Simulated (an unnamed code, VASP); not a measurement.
## K: VASP beside the unnamed code

The input INCAR:

```
PREC = Accurate ; ENCUT = 600
EDIFF = 1E-6 ; ISMEAR = 0
SIGMA = 0.1 ; LREAL = False
LASPH = True ; NELM = 80
ALGO = Normal ; ISIF = 3
LWAVE = False ; LCHARG = False
GGA = PS ; IBRION = 2
NSW = 80 ; EDIFFG = -0.05
```

The input KPOINTS:

```
regular mesh
0
Gamma
  6 6 4
```

File POSCAR:

```
K
1.0
    3.3972737333      0.0000000000      0.0000000000
   -1.6986368667      2.9421253566      0.0000000000
    0.0000000000      0.0000000000      5.5482846015
K
2
Direct
    0.3333333333      0.6666666667      0.2500000000
    0.6666666667      0.3333333333      0.7500000000
```

Input for the unnamed code:

```yaml
crystal:
  lattice:
    - [3.3972737333, 0.0, 0.0]
    - [-1.6986368667, 2.9421253566, 0.0]
    - [0.0, 0.0, 5.5482846015]
  atoms:
    - { symbol: K, position: [0.3333333333, 0.6666666667, 0.25] }
    - { symbol: K, position: [0.6666666667, 0.3333333333, 0.75] }
basis:
  ecutwfc: 420
kpoints:
  mp_grid: { grid: [6, 6, 4] }
hamiltonian:
  xc: pbesol
scf:
  occupations: { method: gaussian, width: 0.1 }
output:
  forces: true
  stress: true
  eigenvalues: true
relax:
  adjacent_minimum: "off"
  f_tol: 0.05
  max_steps: 60
  cell: { stress_tol: 0.5 }
```

Alike in both runs: task relaxation of cell and atoms; functional PBEsol; k mesh 6 × 6 × 4; occupations gaussian, width 0.1 eV; no spin polarisation.

|  | VASP | unnamed code |
| --- | --- | --- |
| version | VASP 6.6.1 | unnamed code |
| potentials or method | VASP PAW PBE potentials, release 64 (K_sv) | scalar-relativistic, plane waves, PAW |
| plane-wave cutoff (eV) | 600 | 420 |
| valence electrons in the cell | 18 | 18 |

|  | VASP | unnamed code | unnamed code less VASP |
| --- | --- | --- | --- |
| gap on the k mesh at the Fermi level, each at its own relaxed structure (eV) | none | none | - |
| relaxed volume (Å³/atom) | 70.38 | 70.16 | -0.221 |
| relaxed length of the cell vector where the two differ most in proportion (Å) | 7.472 | 7.439 | -0.0333 |

VASP's potentials were made for PBE, not for PBEsol. A gap of «none» marks a metal or a gap that the smearing closes.

Noted on VASP's run: the volume moved by over 15 %.

Run times:

- unnamed code: 12 s of wall time on 1 thread of an Intel Xeon Platinum 8488C (Sapphire Rapids), started by `dft run input.yaml --threads 1 --pin off --max-ram 2560MiB --backend cpu --events-out ev --progress --plain --runs-dir out`.

Each run was timed once on a shared host, so it is rough. The unnamed code's time covers its whole relaxation, of 12 steps. The unnamed code was a development build. These times show the scale of the cost.
